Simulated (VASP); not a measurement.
# SnO2 (P-3m1) in VASP: single point with PBE+D3(BJ)

Aim: the single point of SnO2 with PBE+D3(BJ).

Everything below comes from runs of VASP 6.6.1. Logs are shortened: lines on timing, memory, paths and dates and some standing lists are left out, and cuts for length are marked.

### 1 The cell of the first run

It takes space group P-3m1 (No. 164, trigonal). Conventional cell: a = 3.216 Å, b = 3.216 Å, c = 4.594 Å, α = 90.00°, β = 90.00°, γ = 120.00°. Sn (site symmetry -3m) has 6 O at 2.11 Å within 2.8 Å. Within 2.8 Å of O (site symmetry 3m) lie 3 Sn at 2.11 Å and 3 O at 2.74 Å.

### 2 Single point, PBE+D3(BJ)

POSCAR reads:

```
SnO2
1.0
    3.2163886046      0.0000000000      0.0000000000
   -1.6081943023      2.7854742400      0.0000000000
    0.0000000000      0.0000000000      4.5942710170
Sn O
1 2
Direct
    0.0000000000      0.0000000000      0.5000000000
    0.3333333333      0.6666666667      0.7199800773
    0.6666666667      0.3333333333      0.2800199227
```

INCAR.step1 reads:

```
PREC = Accurate
ENCUT = 520
EDIFF = 1E-6
ISMEAR = 0
SIGMA = 0.02
LREAL = False
LASPH = True
NELM = 60
ALGO = Normal
ISIF = 2
LWAVE = False
LCHARG = True
GGA = PE
IVDW = 12
NBANDS = 20
```

KPOINTS.step1 reads:

```
regular mesh
0
Gamma
  12 12 6
```

INCAR.step2 reads:

```
PREC = Accurate
ENCUT = 520
EDIFF = 1E-6
ISMEAR = -5
SIGMA = 0.02
LREAL = False
LASPH = True
NELM = 60
ALGO = Normal
ISIF = 2
LWAVE = False
LCHARG = False
GGA = PE
IVDW = 12
LORBIT = 11
NEDOS = 1001
ICHARG = 11
```

KPOINTS.step2 reads:

```
regular mesh
0
Gamma
  18 18 9
```

Potentials or basis: VASP PAW PBE potentials, release 64 (Sn_d, O).

Started as:

```
cat potpaw_PBE.64/Sn_d/POTCAR potpaw_PBE.64/O/POTCAR > POTCAR
cp INCAR.step1 INCAR
cp KPOINTS.step1 KPOINTS
mpirun -np 1 vasp_std > vasp.out
cp INCAR.step2 INCAR
cp KPOINTS.step2 KPOINTS
mpirun -np 1 vasp_std > vasp.out
```

OUTCAR:

```text
PREC = Accurate
   ENCUT = 520
   EDIFF = 1E-6
   ISMEAR = -5
   LREAL = False
   LASPH = True
   NELM = 60
   ISIF = 2
   GGA = PE
   IVDW = 12
   LORBIT = 11
   ICHARG = 11
 IVDW          = 12

 ion  position               nearest neighbor table
   1  0.000  0.000  0.500-   2 2.11   3 2.11   2 2.11   3 2.11   3 2.11   2 2.11
   2  0.333  0.667  0.720-   1 2.11   1 2.11   1 2.11
   3  0.667  0.333  0.280-   1 2.11   1 2.11   1 2.11

  LATTYP: Found a hexagonal cell.
 ALAT       =     3.2163886046
 C/A-ratio  =     1.4283942588

  Lattice vectors:

 A1 = (   3.2163886046,   0.0000000000,   0.0000000000)
 A2 = (  -1.6081943023,   2.7854742400,   0.0000000000)
 A3 = (   0.0000000000,   0.0000000000,   4.5942710170)

Analysis of symmetry for initial positions (statically):
=====================================================================
 Subroutine PRICEL returns:
 Original cell was already a primitive cell.

 Routine SETGRP: Setting up the symmetry group for a
 hexagonal supercell.

 Subroutine GETGRP returns: Found 12 space group operations
 (whereof 12 operations were pure point group operations)
 out of a pool of 24 trial point group operations.

The static configuration has the point symmetry D_3d.

Analysis of symmetry for dynamics (positions and initial velocities):
=====================================================================
 Subroutine PRICEL returns:
 Original cell was already a primitive cell.

 Routine SETGRP: Setting up the symmetry group for a
 hexagonal supercell.

 Subroutine GETGRP returns: Found 12 space group operations
 (whereof 12 operations were pure point group operations)
 out of a pool of 24 trial point group operations.

The dynamic configuration has the point symmetry D_3d.

 Subroutine INISYM returns: Found 12 space group operations
 (whereof 12 operations are pure point group operations),
 and found     1 'primitive' translations

----------------------------------------------------------------------------------------

                                     Primitive cell

  volume of cell :      41.1608

  direct lattice vectors                    reciprocal lattice vectors
     3.216388605  0.000000000  0.000000000     0.310907705  0.179502647  0.000000000
    -1.608194302  2.785474240  0.000000000     0.000000000  0.359005295  0.000000000
     0.000000000  0.000000000  4.594271017     0.000000000  0.000000000  0.217662388

  length of vectors
     3.216388605  3.216388605  4.594271017     0.359005295  0.359005295  0.217662388

  position of ions in fractional coordinates (direct lattice)
     0.000000000  0.000000000  0.500000000
     0.333333333  0.666666667  0.719980077
     0.666666667  0.333333333  0.280019923

  ion indices of the primitive-cell ions
   primitive index   ion index
                 1           1
                 2           2
                 3           3

----------------------------------------------------------------------------------------

 KPOINTS: regular mesh

Automatic generation of k-mesh.
 Grid dimensions read from file:
 generate k-points for:   18   18    9

 Generating k-lattice:

  Cartesian coordinates                     Fractional coordinates (reciprocal lattice)
     0.017272650  0.009972369  0.000000000     0.055555556 -0.000000000  0.000000000
     0.000000000  0.019944739  0.000000000     0.000000000  0.055555556  0.000000000
     0.000000000  0.000000000  0.024184710     0.000000000  0.000000000  0.111111111

  Length of vectors
     0.019944739  0.019944739  0.024184710

  Shift w.r.t. Gamma in fractional coordinates (k-lattice)
     0.000000000  0.000000000  0.000000000

 TETIRR: Found   4263 inequivalent tetrahedra from    17496

 Subroutine IBZKPT returns following result:
 ===========================================

 Found    293 irreducible k-points:

 Following reciprocal coordinates:
            Coordinates               Weight
  0.000000  0.000000  0.000000      1.000000
  0.055556  0.000000  0.000000      6.000000
  0.111111  0.000000  0.000000      6.000000
  0.166667  0.000000  0.000000      6.000000
  0.222222 -0.000000  0.000000      6.000000
  0.277778 -0.000000  0.000000      6.000000
[... 16 lines left out ...]
  0.333333  0.111111  0.000000     12.000000
  0.388889  0.111111  0.000000     12.000000
 [... further k-points ...]
   k-points           NKPTS =    293   k-points in BZ     NKDIM =    293   number of bands    NBANDS=     17
   number of dos      NEDOS =   1001   number of ions     NIONS =      3
   total plane-waves  NPLWV =  20736
   dimension x,y,z NGX =    24 NGY =   24 NGZ =   36
   dimension x,y,z NGXF=    48 NGYF=   48 NGZF=   72
   ions per type =               1   2
   NGX,Y,Z   is equivalent  to a cutoff of  12.40, 12.40, 13.03 a.u.
   NGXF,Y,Z  is equivalent  to a cutoff of  24.81, 24.81, 26.05 a.u.
 SYSTEM =  unknown system
   PREC   = accura    normal or accurate (medium, high low for compatibility)
   ISTART =      0    job   : 0-new  1-cont  2-samecut
   ICHARG =     11    charge: 1-file 2-atom 10-const
   ISPIN  =      1    spin polarized calculation?
   LNONCOLLINEAR =      F non collinear calculations
   LSORBIT =      F    spin-orbit coupling
   LASPH  =      T    aspherical Exc in radial PAW
   ENCUT  =  520.0 eV  38.22 Ry    6.18 a.u.   5.98  5.98  8.54*2*pi/ulx,y,z
   NELM   =     60;   NELMIN=  2; NELMDL=  0     # of ELM steps
   EDIFF  = 0.1E-05   stopping-criterion for ELM
   LREAL  =      F    real-space projection
   EDIFFG = 0.1E-04   stopping-criterion for IOM
   NSW    =      0    number of steps for IOM
   IBRION =     -1    ionic relax: 0-MD 1-quasi-New 2-CG
   NFREE  =      0    steps in history (QN), initial steepest desc. (CG)
   ISIF   =      2    stress and relaxation
   ISYM   =      2    0-nonsym 1-usesym 2-fastsym
   POTIM  = 0.5000    time-step for ionic-motion
   TEBEG  =    0.0;   TEEND  =   0.0 temperature during run
   PSTRESS=    0.0 pullay stress
   NELECT =      26.0000    total number of electrons
   NUPDOWN=      -1.0000    fix difference up-down
   EMIN   =  10.00;   EMAX   =-10.00  energy-range for DOS
   EFERMI =   0.00;   METHOD = LEGACY
   ISMEAR =    -5;   SIGMA  =   0.02  broadening in eV -4-tet -1-fermi 0-gaus
   EFERMI_NEDOS =   21; number of points for ismear=-14 and -15
   IALGO  =     38    algorithm
   IMIX   =      4    mixing-type and parameters
     AMIX     =   0.40;   BMIX     =  1.00
     AMIX_MAG =   1.60;   BMIX_MAG =  1.00
  volume/ion in A,a.u.               =      13.72        92.59
  Fermi-wavevector in a.u.,A,eV,Ry     =   1.404660  2.654422 26.845240  1.973069
  Thomas-Fermi vector in A             =   2.527199
   LORBIT       =     11    0 simple, 1 ext, 2 COOP (PROOUT), +10 PAW based schemes
   GGA     = PE    functional components
   LHFCALC =     F    Hartree Fock is set to
   AEXX    =    0.0000 exact exchange contribution
   IVDW    =    12    specifies the selected vdW correction
   LEPSILON=     F    determine dielectric tensor
   LRPA    =     F    only Hartree local field effects (RPA)
 non-spin polarized calculation
 Fermi weights with tetrahedron method with Bloechl corrections
  energy-cutoff  :      520.00
  volume of cell :       41.16
 maximum number of plane-waves:      1134

 number of electron      26.0000001 magnetization

 Free energy of the ion-electron system (eV)
  ---------------------------------------------------
  ext. energy  EPLUGINS =         0.00000000
  ---------------------------------------------------
  free energy    TOTEN  =       -18.14417678 eV

  energy without entropy =      -18.14417678  energy(sigma->0) =      -18.14417678

 E-fermi :   4.0043     XC(G=0): -10.3500

 val. band max:        4.0011947367   @ k =   0.1111   0.0556   0.0000
 cond. band min:       5.8530433908   @ k =   0.0000   0.0000   0.0000
 fundamental gap:      1.8518486541
 Fermi energy:         4.0043410052

 k-point     1 :       0.0000    0.0000    0.0000
  band No.  band energies     occupation
      1     -16.0918      2.00000
      2     -15.8640      2.00000
      3     -15.8640      2.00000
      4     -15.6664      2.00000
      5     -15.6664      2.00000
      6     -14.1087      2.00000
[... 9 lines left out ...]
     16      15.2116      0.00000
     17      15.2117      0.00000

 k-point     2 :       0.0556    0.0000    0.0000
  band No.  band energies     occupation
      1     -16.0787      2.00000
      2     -15.8901      2.00000
      3     -15.8574      2.00000
      4     -15.6734      2.00000
      5     -15.6665      2.00000
      6     -14.0879      2.00000
[... 9 lines left out ...]
     16      14.8966      0.00000
     17      15.2796      0.00000

 k-point     3 :       0.1111    0.0000    0.0000
  band No.  band energies     occupation
      1     -16.0516      2.00000
      2     -15.9563      2.00000
      3     -15.8391      2.00000
      4     -15.6888      2.00000
      5     -15.6656      2.00000
      6     -14.0230      2.00000
[... 9 lines left out ...]
     16      14.2584      0.00000
     17      15.7358      0.00000

 k-point     4 :       0.1667    0.0000    0.0000
  band No.  band energies     occupation
      1     -16.1143      2.00000
      2     -15.9542      2.00000
      3     -15.8141      2.00000
      4     -15.7051      2.00000
      5     -15.6608      2.00000
      6     -13.9113      2.00000
[... 9 lines left out ...]
     16      13.6184      0.00000
     17      15.7425      0.00000
[... 343 lines left out ...]
      1     -16.4718      2.00000
      2     -15.8941      2.00000
      3     -15.7732      2.00000
      4     -15.7048      2.00000
      5     -15.5865      2.00000
      6     -13.2000      2.00000
[... 9 lines left out ...]
     16      13.5255      0.00000
     17      15.7224      0.00000

 k-point    23 :       0.3333    0.1111    0.0000
  band No.  band energies     occupation
      1     -16.5548      2.00000
      2     -15.8759      2.00000
      3     -15.7866      2.00000
      4     -15.6780      2.00000
      5     -15.5721      2.00000
      6     -12.9698      2.00000
[... 9 lines left out ...]
     16      14.1007      0.00000
     17      15.5668      0.00000

 k-point    24 :       0.3889    0.1111    0.0000
  band No.  band energies     occupation
      1     -16.6073      2.00000
      2     -15.8664      2.00000
      3     -15.7969      2.00000
      4     -15.6522      2.00000
      5     -15.5679      2.00000
      6     -12.7979      2.00000
[... 9 lines left out ...]
     16      14.5305      0.00000
     17      15.4816      0.00000

 [... further k-points ...]

------------------------ aborting loop because EDIFF is reached ----------------------------------------

 Edisp (eV)   -0.56534

 E8    (eV) :    -0.2237

  FORCE on cell =-STRESS in cart. coord.  units (eV):
  Direction    XX          YY          ZZ          XY          YZ          ZX
  --------------------------------------------------------------------------------------
  -------------------------------------------------------------------------------------
  Total       0.20624     0.20624     0.05412     0.00000     0.00000     0.00000
  in kB       8.02795     8.02795     2.10667     0.00000     0.00000     0.00000
  external pressure =        6.05 kB  Pullay stress =        0.00 kB

 VOLUME and BASIS-vectors are now :
 -----------------------------------------------------------------------------
  energy-cutoff  :      520.00
  volume of cell :       41.16
      direct lattice vectors                 reciprocal lattice vectors
     3.216388605  0.000000000  0.000000000     0.310907705  0.179502647  0.000000000
    -1.608194302  2.785474240  0.000000000     0.000000000  0.359005295  0.000000000
     0.000000000  0.000000000  4.594271017     0.000000000  0.000000000  0.217662388

 POSITION                                       TOTAL-FORCE (eV/Angst)
 -----------------------------------------------------------------------------------
      0.00000      0.00000      2.29714         0.000000      0.000000      0.000000
     -0.00000      1.85698      3.30778        -0.000000      0.000000      0.052526
      1.60819      0.92849      1.28649         0.000000     -0.000000     -0.052526
 -----------------------------------------------------------------------------------
    total drift:                               -0.000000      0.000000      0.000000

  FREE ENERGIE OF THE ION-ELECTRON SYSTEM (eV)
  ---------------------------------------------------
  free  energy   TOTEN  =       -18.7095163634 eV

  energy  without entropy=      -18.7095163634  energy(sigma->0) =      -18.70951636

 total charge

# of ion       s       p       d       tot
------------------------------------------
    1        0.918   1.044  10.312  12.274
    2        1.577   3.427   0.000   5.004
    3        1.577   3.427   0.000   5.004
--------------------------------------------------
tot          4.073   7.897  10.312  22.282
```

Wall time 2.4 min (1 thread of Oxide Virtual Turin-like, shared host); peak memory 0.28 GiB.

Results:

```yaml
Valence_electrons_inside_the_program's_atomic_spheres: Sn 12.27; O 5.00
Dispersion_energy_per_atom: -0.188 eV
```

Levels at points of the mesh, in eV from the valence-band top:
| k point | band 10 | band 11 | band 12 | band 13 | band 14 | band 15 | band 16 | band 17 |
| --- | --- | --- | --- | --- | --- | --- | --- | --- |
| (0.00, 0.00, 0.00) | -1.36 | -0.98 | -0.98 | -0.06 | 1.85 | 5.82 | 11.21 | 11.21 |
| (0.50, 0.00, 0.00) | -3.17 | -1.72 | -0.49 | -0.35 | 5.33 | 7.43 | 10.73 | 11.74 |

Caveat: spin-orbit coupling is left out, which moves the levels of the heavy elements.
